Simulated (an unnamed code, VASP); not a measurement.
Given: the input of a run of VASP 6.6.1 on Te2Mo.

INCAR

```
SYSTEM = Te2Mo
PREC = Accurate
ENCUT = 520
EDIFF = 1E-6
ISMEAR = -1
SIGMA = 0.05
LREAL = .False.
LASPH = .True.
NELM = 60
ALGO = Normal
ISIF = 2
LWAVE = .False.
LCHARG = .False.
GGA = PS
NBANDS = 35
```

File KPOINTS:

```
Automatic mesh
0
Gamma
  4 8 1
  0 0 0
```

Contents of POSCAR:

```
Te2Mo
1.0
    6.2756307866      0.0000000000      0.0000000000
    0.0000000000      3.4333648200      0.0000000000
   -0.0845824159      0.0000000000     35.6869671492
Te Mo
4 2
Direct
    0.4292511000      0.7500000000      0.5407035800
    0.5707489000      0.2500000000      0.4592964200
    0.9208478700      0.2500000000      0.5565273200
    0.0791521300      0.7500000000      0.4434726800
    0.1813475600      0.2500000000      0.4974653700
    0.8186524400      0.7500000000      0.5025346300
```

Potentials or basis: VASP PAW PBE potentials, release 64 (Te, Mo_sv).

Launch:

```sh
$ cat potpaw_PBE.64/Te/POTCAR potpaw_PBE.64/Mo_sv/POTCAR > POTCAR
$ mpirun -np 1 vasp_std > vasp.out
```

Set up the same calculation for the unnamed code. Potentials there: all-electron LAPW, scalar-relativistic.

As run (the cutoff follows the program's own potentials):

The input input.yaml:

```yaml
crystal:
  lattice:
    - [6.2756307866, 0.0, 0.0]
    - [0.0, 3.43336482, 0.0]
    - [-0.0845824159, 0.0, 35.6869671492]
  atoms:
    - { symbol: Te, position: [0.4292511, 0.75, 0.54070358] }
    - { symbol: Te, position: [0.5707489, 0.25, 0.45929642] }
    - { symbol: Te, position: [0.92084787, 0.25, 0.55652732] }
    - { symbol: Te, position: [0.07915213, 0.75, 0.44347268] }
    - { symbol: Mo, position: [0.18134756, 0.25, 0.49746537] }
    - { symbol: Mo, position: [0.81865244, 0.75, 0.50253463] }
kpoints:
  mp_grid: { grid: [4, 8, 1] }
scf:
  occupations: { method: fermi_dirac, width: 0.05 }
hamiltonian:
  xc: pbesol
  pseudopotentials: { kind: all_electron, lapw: { basis_error: 0.001 } }
output:
  forces: true
  stress: true
  eigenvalues: true
```

Potentials or basis: all-electron LAPW, scalar-relativistic.

Launch:

```console
$ dft run input.yaml --threads 4 --pin off --max-ram 12288MiB --backend cpu --events-out ev --progress --plain --runs-dir out
```

Both were run:

|  | VASP | unnamed code | unnamed code less VASP |
| --- | --- | --- | --- |
| gap on the k mesh at the Fermi level (eV) | none | none | - |
| rms of the force components (eV/Å) | 0.192 | 0.179 | -0.0125 |

VASP's potentials were made for PBE, not for PBEsol. Atom by atom the forces differ by 0.013 eV/Å (rms over components). A gap of «none» marks a metal or a gap that the smearing closes. The unnamed code ran all-electron here, and VASP with PAW potentials.

Neither program's run includes spin-orbit coupling.

Run times:

- unnamed code: 70 s of wall time on 4 threads of an AMD EPYC 7R13 (Zen 3), started by `dft run input.yaml --threads 4 --pin off --max-ram 12288MiB --backend cpu --events-out ev --progress --plain --runs-dir out`.

Each time is that of a single run on a host shared with other jobs, which can slow it. A time includes anything else that the run computed. The unnamed code was a development build. These times show the scale of the cost.
